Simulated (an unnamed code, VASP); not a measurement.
Na in VASP and in the unnamed code

The input INCAR:

```
PREC = Accurate ; ENCUT = 600
EDIFF = 1E-6 ; ISMEAR = -1
SIGMA = 0.1 ; LREAL = F
LASPH = T ; NELM = 60
ALGO = Normal ; ISIF = 3
LWAVE = F ; LCHARG = F
GGA = RE ; IBRION = 2
NSW = 80 ; EDIFFG = -0.01
```

Contents of KPOINTS:

```
Automatic mesh
0
Gamma
  8 8 8
```

The input POSCAR:

```
Na
1.0
    0.0000000000      3.7061924832      3.7061924832
    3.7061924832      0.0000000000      3.7061924832
    3.7061924832      3.7061924832      0.0000000000
Na
2
Direct
    0.1250000000      0.1250000000      0.1250000000
    0.8750000000      0.8750000000      0.8750000000
```

Input for the unnamed code:

```yaml
crystal:
  lattice:
    - [0.0, 3.7061924832, 3.7061924832]
    - [3.7061924832, 0.0, 3.7061924832]
    - [3.7061924832, 3.7061924832, 0.0]
  atoms:
    - { symbol: Na, position: [0.125, 0.125, 0.125] }
    - { symbol: Na, position: [0.875, 0.875, 0.875] }
hamiltonian:
  xc: revpbe
  pseudopotentials:
    kind: paw
    paw:
      Na: "pseudopotentials/Na.paw"
basis:
  ecutwfc: 420
  fft_grid_basis: typed
kpoints:
  mp_grid: { grid: [8, 8, 8], shift: [0, 0, 0] }
magnetization:
  spin_polarized: false
scf:
  occupations: { method: fermi_dirac, width: 0.1 }
relax:
  max_steps: 60
  f_tol: 0.01
  cell: {}
```

Alike in both runs: task relaxation of cell and atoms; functional revPBE; k mesh 8 × 8 × 8; occupations fermi-dirac, width 0.1 eV; no spin polarisation.

```csv
,VASP,unnamed code
version,VASP 6.6.1,unnamed code
potentials or method,"VASP PAW PBE potentials, release 64 (Na_pv), cutoff 600 eV","plane waves (420 eV) with PAW, scalar-relativistic"
valence electrons in the cell,14,18
```

VASP gave:

- relaxed volume (Å³/atom): 58.76
- relaxed length of the cell vector where the two differ most in proportion (Å): 5.498

Q: Which values does the unnamed code return?

A: Relaxed volume (Å³/atom): 58.22; relaxed length of the cell vector where the two differ most in proportion (Å): 5.481.

VASP's potentials were made for PBE, not for revPBE. VASP's potentials hold 14 valence electrons a cell and the unnamed code's 18, so a difference there can come from the potentials and not from the codes.

Noted on VASP's run: the volume moved by over 15 %.

Cost of the runs:

- unnamed code: 4.3 s of wall time on 2 threads of an Arm Neoverse V2.

Each time is that of a single run on a shared host, so it is rough. The unnamed code's time covers its whole relaxation, of 5 steps. The unnamed code was a development build. These times show the scale of the cost.
